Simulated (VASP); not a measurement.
# SbC2 in VASP: further runs

SbC2 is run at these levels: PBE; tasks: single point.

Everything below comes from runs of VASP 6.6.1. Logs are shortened: lines on timing, memory, paths and dates and some standing lists are left out, and cuts for length are marked.

## (1) The cell of the first run

The typed cell holds 6 atoms: a = 3.902 Å, b = 3.901 Å, c = 5.463 Å, α = 80.44°, β = 99.56°, γ = 90.91°.

## (2) Single point, PBE

File INCAR:

```
  PREC = Accurate
  ENCUT = 520
  EDIFF = 1E-6
  ISMEAR = 0
  SIGMA = 0.1
  LREAL = False
  LASPH = True
  NELM = 80
  ALGO = Normal
  ISIF = 2
  LWAVE = False
  LCHARG = True
  GGA = PE
  LELF = True
  LVHAR = True
  NBANDS = 22
```

File KPOINTS:

```
regular mesh
0
Gamma
  6 6 4
```

File POSCAR:

```
SbC2
1.0
    2.1687995216     -1.7035290766     -2.7600804685
    1.7013542283     -2.1672650393      2.7616779802
   -3.8374079287     -3.8363922310      0.6346906130
Sb C
2 4
Direct
    0.4999995066      0.4999965610      0.5000001133
    1.0000024707     -0.0000033038      1.0000015759
    0.8715768075     -0.0139113059      0.5704059258
    0.5139193826      0.6284174628      1.0704268281
    0.1284223582      1.0139217528      0.4295884208
    0.4860794743      0.3715788331      0.9295771360
```

Potentials or basis: VASP PAW PBE potentials, release 64 (Sb, C).

On the command line:

```bash
cat potpaw_PBE.64/Sb/POTCAR potpaw_PBE.64/C/POTCAR > POTCAR
mpirun -np 1 vasp_std > vasp.out
```

OUTCAR:

```text
PREC = Accurate
   ENCUT = 520
   EDIFF = 1E-6
   ISMEAR = 0
   LREAL = False
   LASPH = True
   NELM = 80
   ISIF = 2
   GGA = PE

 ion  position               nearest neighbor table
   1  0.500  0.500  0.500-   4 2.33   6 2.33   5 2.41   3 2.41   3 2.43   5 2.43   2 3.41   2 3.41

   2  0.000  1.000  0.000-   5 2.33   3 2.33   6 2.41   4 2.41   4 2.43   6 2.43   1 3.41   1 3.41

   3  0.872  0.986  0.570-   5 1.35   2 2.33   1 2.41   1 2.43
   4  0.514  0.628  0.070-   6 1.35   1 2.33   2 2.41   2 2.43
   5  0.128  0.014  0.430-   3 1.35   2 2.33   1 2.41   1 2.43
   6  0.486  0.372  0.930-   4 1.35   1 2.33   2 2.41   2 2.43

  LATTYP: Found a triclinic cell.
 ALAT       =     5.4631892824
 B/A-ratio  =     0.7140683898
 C/A-ratio  =     0.7141912571
 COS(alpha) =     0.0158042301
 COS(beta)  =     0.1660231389
 COS(gamma) =     0.1660301088

  Lattice vectors:

 A1 = (  -3.8374079287,  -3.8363922310,   0.6346906130)
 A2 = (   1.7013542283,  -2.1672650393,   2.7616779802)
 A3 = (  -2.1687995216,   1.7035290766,   2.7600804685)

Analysis of symmetry for initial positions (statically):
=====================================================================
 Subroutine PRICEL returns:
 Original cell was already a primitive cell.

 Routine SETGRP: Setting up the symmetry group for a
 triclinic supercell.

 Subroutine GETGRP returns: Found  1 space group operations
 (whereof  1 operations were pure point group operations)
 out of a pool of  2 trial point group operations.

The static configuration has the point symmetry C_1 .

Analysis of symmetry for dynamics (positions and initial velocities):
=====================================================================
 Subroutine PRICEL returns:
 Original cell was already a primitive cell.

 Routine SETGRP: Setting up the symmetry group for a
 triclinic supercell.

 Subroutine GETGRP returns: Found  1 space group operations
 (whereof  1 operations were pure point group operations)
 out of a pool of  2 trial point group operations.

The dynamic configuration has the point symmetry C_1 .

 Subroutine INISYM returns: Found  1 space group operations
 (whereof  1 operations are pure point group operations),
 and found     1 'primitive' translations

----------------------------------------------------------------------------------------

                                     Primitive cell

  volume of cell :      80.8578

  direct lattice vectors                    reciprocal lattice vectors
     2.168799522 -1.703529077 -2.760080468     0.114019131 -0.144420417 -0.183578337
     1.701354228 -2.167265039  2.761677980     0.144327002 -0.113965961  0.183748506
    -3.837407929 -3.836392231  0.634690613    -0.132163173 -0.132150507 -0.022286740

  length of vectors
     3.901762021  3.901090774  5.463189282     0.259920421  0.259965454  0.188222101

  position of ions in fractional coordinates (direct lattice)
     0.499999507  0.499996561  0.500000113
     0.000002471  0.999996696  0.000001576
     0.871576807  0.986088694  0.570405926
     0.513919383  0.628417463  0.070426828
     0.128422358  0.013921753  0.429588421
     0.486079474  0.371578833  0.929577136

  ion indices of the primitive-cell ions
   primitive index   ion index
                 1           1
                 2           2
                 3           3
                 4           4
                 5           5
                 6           6

----------------------------------------------------------------------------------------

 KPOINTS: regular mesh

Automatic generation of k-mesh.
 Grid dimensions read from file:
 generate k-points for:    6    6    4

 Generating k-lattice:

  Cartesian coordinates                     Fractional coordinates (reciprocal lattice)
     0.019003189 -0.024070069 -0.030596390     0.166666667  0.000000000 -0.000000000
     0.024054500 -0.018994327  0.030624751     0.000000000  0.166666667  0.000000000
    -0.033040793 -0.033037627 -0.005571685    -0.000000000 -0.000000000  0.250000000

  Length of vectors
     0.043320070  0.043327576  0.047055525

  Shift w.r.t. Gamma in fractional coordinates (k-lattice)
     0.000000000  0.000000000  0.000000000

 Subroutine IBZKPT returns following result:
 ===========================================

 Found     76 irreducible k-points:

 Following reciprocal coordinates:
            Coordinates               Weight
  0.000000  0.000000  0.000000      1.000000
  0.166667 -0.000000  0.000000      2.000000
  0.333333  0.000000  0.000000      2.000000
  0.500000  0.000000  0.000000      1.000000
 -0.000000  0.166667  0.000000      2.000000
  0.166667  0.166667  0.000000      2.000000
[... 16 lines left out ...]
  0.333333  0.000000  0.250000      2.000000
  0.500000  0.000000  0.250000      2.000000
 [... further k-points ...]
   k-points           NKPTS =     76   k-points in BZ     NKDIM =     76   number of bands    NBANDS=     22
   number of dos      NEDOS =    301   number of ions     NIONS =      6
   total plane-waves  NPLWV =  37800
   dimension x,y,z NGX =    30 NGY =   30 NGZ =   42
   dimension x,y,z NGXF=    60 NGYF=   60 NGZF=   84
   ions per type =               2   4
   NGX,Y,Z   is equivalent  to a cutoff of  12.78, 12.78, 12.78 a.u.
   NGXF,Y,Z  is equivalent  to a cutoff of  25.56, 25.57, 25.56 a.u.
 SYSTEM =  unknown system
   PREC   = accura    normal or accurate (medium, high low for compatibility)
   ISTART =      0    job   : 0-new  1-cont  2-samecut
   ICHARG =      2    charge: 1-file 2-atom 10-const
   ISPIN  =      1    spin polarized calculation?
   LNONCOLLINEAR =      F non collinear calculations
   LSORBIT =      F    spin-orbit coupling
   LASPH  =      T    aspherical Exc in radial PAW
   ENCUT  =  520.0 eV  38.22 Ry    6.18 a.u.   7.25  7.25 10.16*2*pi/ulx,y,z
   NELM   =     80;   NELMIN=  2; NELMDL= -5     # of ELM steps
   EDIFF  = 0.1E-05   stopping-criterion for ELM
   LREAL  =      F    real-space projection
   EDIFFG = 0.1E-04   stopping-criterion for IOM
   NSW    =      0    number of steps for IOM
   IBRION =     -1    ionic relax: 0-MD 1-quasi-New 2-CG
   NFREE  =      0    steps in history (QN), initial steepest desc. (CG)
   ISIF   =      2    stress and relaxation
   ISYM   =      2    0-nonsym 1-usesym 2-fastsym
   POTIM  = 0.5000    time-step for ionic-motion
   TEBEG  =    0.0;   TEEND  =   0.0 temperature during run
   PSTRESS=    0.0 pullay stress
   NELECT =      26.0000    total number of electrons
   NUPDOWN=      -1.0000    fix difference up-down
   EMIN   =  10.00;   EMAX   =-10.00  energy-range for DOS
   EFERMI =   0.00;   METHOD = LEGACY
   ISMEAR =     0;   SIGMA  =   0.10  broadening in eV -4-tet -1-fermi 0-gaus
   EFERMI_NEDOS =   21; number of points for ismear=-14 and -15
   IALGO  =     38    algorithm
   IMIX   =      4    mixing-type and parameters
     AMIX     =   0.40;   BMIX     =  1.00
     AMIX_MAG =   1.60;   BMIX_MAG =  1.00
  volume/ion in A,a.u.               =      13.48        90.94
  Fermi-wavevector in a.u.,A,eV,Ry     =   1.121567  2.119455 17.114944  1.257913
  Thomas-Fermi vector in A             =   2.258222
   LORBIT       =      0    0 simple, 1 ext, 2 COOP (PROOUT), +10 PAW based schemes
   GGA     = PE    functional components
   LHFCALC =     F    Hartree Fock is set to
   AEXX    =    0.0000 exact exchange contribution
   IVDW    =     0    specifies the selected vdW correction
   LEPSILON=     F    determine dielectric tensor
   LRPA    =     F    only Hartree local field effects (RPA)
 non-spin polarized calculation
 Gauss-broadening in eV      SIGMA  =   0.10
  energy-cutoff  :      520.00
  volume of cell :       80.86
 maximum number of plane-waves:      2204
 NGX is ok and might be reduce to    30
   NGX = 15   NGY = 15   NGZ = 21

 number of electron      25.9999999 magnetization

 Free energy of the ion-electron system (eV)
  ---------------------------------------------------
  ext. energy  EPLUGINS =         0.00000000
  ---------------------------------------------------
  free energy    TOTEN  =       -37.44022713 eV

  energy without entropy =      -37.43006353  energy(sigma->0) =      -37.43514533

 E-fermi :   8.2540     XC(G=0): -10.8576

 val. band max:        8.2273080430   @ k =   0.3333   0.3333   0.5000
 cond. band min:       8.3001672334   @ k =  -0.0000   0.1667   0.2500
 fundamental gap:      0.0728591905
 Fermi energy:         8.2539710810

 k-point     1 :       0.0000    0.0000    0.0000
  band No.  band energies     occupation
      1      -8.2975      2.00000
      2      -6.2570      2.00000
      3      -1.1430      2.00000
      4      -1.0109      2.00000
      5      -0.7517      2.00000
      6       1.0374      2.00000
[... 14 lines left out ...]
     21      13.7098      0.00000
     22      14.2177      0.00000

 k-point     2 :       0.1667   -0.0000    0.0000
  band No.  band energies     occupation
      1      -8.1050      2.00000
      2      -6.2394      2.00000
      3      -1.8498      2.00000
      4      -1.2950      2.00000
      5      -0.5462      2.00000
      6       1.4213      2.00000
[... 14 lines left out ...]
     21      13.5711      0.00000
     22      14.2119      0.00000

 k-point     3 :       0.3333    0.0000    0.0000
  band No.  band energies     occupation
      1      -7.5695      2.00000
      2      -6.3400      2.00000
      3      -2.7968      2.00000
      4      -1.9514      2.00000
      5       0.0330      2.00000
      6       1.5915      2.00000
[... 14 lines left out ...]
     21      14.6484      0.00000
     22      15.1894      0.00000
[... 476 lines left out ...]
 k-point    23 :       0.3333    0.0000    0.2500
  band No.  band energies     occupation
      1      -7.2894      2.00000
      2      -6.5669      2.00000
      3      -3.6750      2.00000
      4      -1.8346      2.00000
      5       1.1258      2.00000
      6       2.2105      2.00000
[... 14 lines left out ...]
     21      14.6896      0.00000
     22      16.2256      0.00000

 k-point    24 :       0.5000    0.0000    0.2500
  band No.  band energies     occupation
      1      -6.8851      2.00000
      2      -6.6404      2.00000
      3      -3.8665      2.00000
      4      -2.2594      2.00000
      5       0.7883      2.00000
      6       2.2577      2.00000
[... 14 lines left out ...]
     21      15.7373      0.00000
     22      16.6625      0.00000

 [... further k-points ...]
[... 5 lines left out ...]
  --------------------------------------------------------------------------------------
  -------------------------------------------------------------------------------------
  Total        0.0481088      0.0478694     -0.0287424      0.0199983     -0.0461507     -0.0449964
  in kB        0.9532643      0.9485196     -0.5695227      0.3962603     -0.9144643     -0.8915915
  external PRESSURE =       0.4440871 kB  Pullay stress =       0.0000000 kB

 VOLUME and BASIS-vectors are now :
 -----------------------------------------------------------------------------
  energy-cutoff  :      520.00
  volume of cell :       80.86
      direct lattice vectors                 reciprocal lattice vectors
     2.168799522 -1.703529077 -2.760080468     0.114019131 -0.144420417 -0.183578337
     1.701354228 -2.167265039  2.761677980     0.144327002 -0.113965961  0.183748506
    -3.837407929 -3.836392231  0.634690613    -0.132163173 -0.132150507 -0.022286740

 POSITION                                       TOTAL-FORCE (eV/Angst)
 -----------------------------------------------------------------------------------
      0.01637     -3.85359      0.31814         0.000024     -0.000126      0.000020
      1.70135     -2.16727      2.76166         0.000081      0.000045      0.000102
      1.37908     -5.81017      0.67967        -0.051476     -0.002298      0.033736
      1.91349     -2.50761      0.36173        -0.002169     -0.051175      0.033576
     -1.34630     -1.89701     -0.04335         0.051266      0.002280     -0.033798
     -1.88077     -5.19958      0.27456         0.002274      0.051274     -0.033636
 -----------------------------------------------------------------------------------
    total drift:                               -0.000002      0.000005     -0.000000

  FREE ENERGIE OF THE ION-ELECTRON SYSTEM (eV)
  ---------------------------------------------------
  free  energy   TOTEN  =       -37.4402271282 eV

  energy  without entropy=      -37.4300635296  energy(sigma->0) =      -37.43514533
```

Run time: 71 s. Hardware: 1 thread of Intel Xeon 6975P-C (Granite Rapids), shared host; peak memory 0.26 GiB.

What came out:

```yaml
Free_energy: -37.4402 eV
Pressure: 0.0 GPa
Largest_force: 0.062 eV/Å
Band_gap_on_the_k_mesh: zero (band 13 reaches 10.06 eV, above the bottom of band 14 at 6.88 eV)
```

Forces on the atoms (eV/Å):
```
Sb   0.000  0.000  0.000
Sb   0.000  0.000  0.000
C   -0.051 -0.002  0.034
C   -0.002 -0.051  0.034
C    0.051  0.002 -0.034
C    0.002  0.051 -0.034
```

Stress tensor (GPa, compression positive):
```
 0.10  0.04 -0.09
 0.04  0.09 -0.09
-0.09 -0.09 -0.06
```

Levels at points of the mesh, in eV from the Fermi level:
```csv
k point,band 10,band 11,band 12,band 13,band 14,band 15,band 16,band 17
"(0.00, 0.00, 0.00)",-3.31,-3.14,-0.89,1.80,2.01,2.23,2.80,3.82
"(0.50, 0.00, 0.00)",-3.24,-3.16,-2.14,-1.47,-1.37,1.46,2.82,3.83
"(0.00, 0.50, 0.00)",-3.24,-3.16,-2.14,-1.47,-1.37,1.46,2.82,3.84
"(0.50, 0.50, 0.00)",-4.63,-2.85,-1.77,1.70,3.03,3.93,4.00,4.09
"(0.00, 0.00, 0.50)",-3.73,-3.35,-3.35,0.51,0.51,1.67,1.67,4.09
"(0.50, 0.00, 0.50)",-3.05,-2.58,-2.28,-1.50,-0.93,-0.09,0.30,1.76
"(0.00, 0.50, 0.50)",-3.05,-2.58,-2.28,-1.50,-0.94,-0.09,0.30,1.76
"(0.50, 0.50, 0.50)",-4.63,-2.64,-2.64,1.06,1.06,2.98,2.98,5.41
```

Caveat: spin-orbit coupling is left out, which moves the levels of the heavy elements.

## (3) Single point, PBE

This run uses another cell than the first one, of 13.55 Å³/atom, 1.006 times its volume.

File INCAR:

```
SYSTEM = SbC2
PREC     = Accurate       ! precision mode
ENCUT    = 520            ! plane-wave cutoff, eV
EDIFF    = 1E-7           ! SCF threshold, eV
ISMEAR   = 0              ! smearing method
SIGMA    = 0.1            ! smearing width, eV
LREAL    = .False.        ! projectors in reciprocal space
LASPH    = .True.         ! aspherical terms in the spheres
NELM     = 60             ! most SCF steps
ALGO     = Normal         ! electronic algorithm
ISIF     = 2              ! what is computed and relaxed
LWAVE    = .False.        ! write WAVECAR
LCHARG   = .False.        ! write CHGCAR
GGA      = PE             ! functional
NBANDS   = 22             ! bands
```

File KPOINTS:

```
Automatic mesh
0
Gamma
  10 10 8
  0 0 0
```

File POSCAR:

```
SbC2
1.0
    2.7827963982     -2.7305389319     -0.0044627438
    2.7827963982      2.7305389319     -0.0044627438
   -1.2823295631      0.0000000000      5.3521149944
Sb C
2 4
Direct
    0.0000000000      0.5000000000      0.5000000000
    0.5000000000      0.0000000000      0.0000000000
    0.5160423365      0.8738105268      0.5714255091
    0.8738105268      0.5160423365      0.0714255091
    0.4839576635      0.1261894732      0.4285744909
    0.1261894732      0.4839576635      0.9285744909
```

Potentials or basis: VASP PAW PBE potentials, release 64 (Sb, C).

On the command line:

```bash
cat potpaw_PBE.64/Sb/POTCAR potpaw_PBE.64/C/POTCAR > POTCAR
mpirun -np 1 vasp_std > vasp.out
```

Run time: 3.6 min. Hardware: 1 thread of Intel Xeon 6975P-C (Granite Rapids), shared host; peak memory 0.43 GiB.

Results (log left out):

| Item | Value |
| --- | --- |
| Free energy | -37.4751 eV |
| Pressure | 0.0 GPa |
| Largest force | 0.066 eV/Å |
| Band gap on the k mesh | zero (band 13 reaches 10.03 eV, above the bottom of band 14 at 6.71 eV) |

Forces in eV/Å, atoms in the order of the input:
```
Sb   0.000  0.000  0.000
Sb   0.000  0.000  0.000
C   -0.042 -0.038  0.035
C   -0.042  0.038  0.035
C    0.042  0.038 -0.035
C    0.042 -0.038 -0.035
```

Stress tensor (GPa, compression positive):
```
-0.04  0.00 -0.16
 0.00  0.00  0.00
-0.16  0.00  0.15
```

Levels at points of the mesh, in eV from the Fermi level:
| k point | band 9 | band 10 | band 11 | band 12 | band 13 | band 14 | band 15 | band 16 | band 17 | band 18 |
| --- | --- | --- | --- | --- | --- | --- | --- | --- | --- | --- |
| (0.00, 0.00, 0.00) | -4.59 | -3.33 | -3.12 | -0.82 | 1.84 | 2.02 | 2.12 | 2.85 | 3.77 | 3.92 |
| (0.50, 0.00, 0.00) | -4.01 | -3.26 | -3.13 | -2.14 | -1.45 | -1.38 | 1.42 | 2.74 | 3.83 | 4.47 |
| (0.50, 0.50, 0.00) | -5.81 | -4.64 | -2.91 | -1.79 | 1.66 | 3.03 | 4.00 | 4.01 | 4.08 | 4.75 |
| (0.00, 0.00, 0.50) | -3.78 | -3.78 | -3.37 | -3.37 | 0.54 | 0.54 | 1.67 | 1.67 | 4.01 | 4.01 |
| (0.50, 0.00, 0.50) | -3.83 | -3.06 | -2.56 | -2.27 | -1.49 | -0.99 | -0.07 | 0.22 | 1.76 | 5.09 |
| (0.50, 0.50, 0.50) | -4.66 | -4.66 | -2.71 | -2.71 | 1.07 | 1.07 | 2.95 | 2.95 | 5.40 | 5.40 |

Caveat: spin-orbit coupling is left out, which moves the levels of the heavy elements.
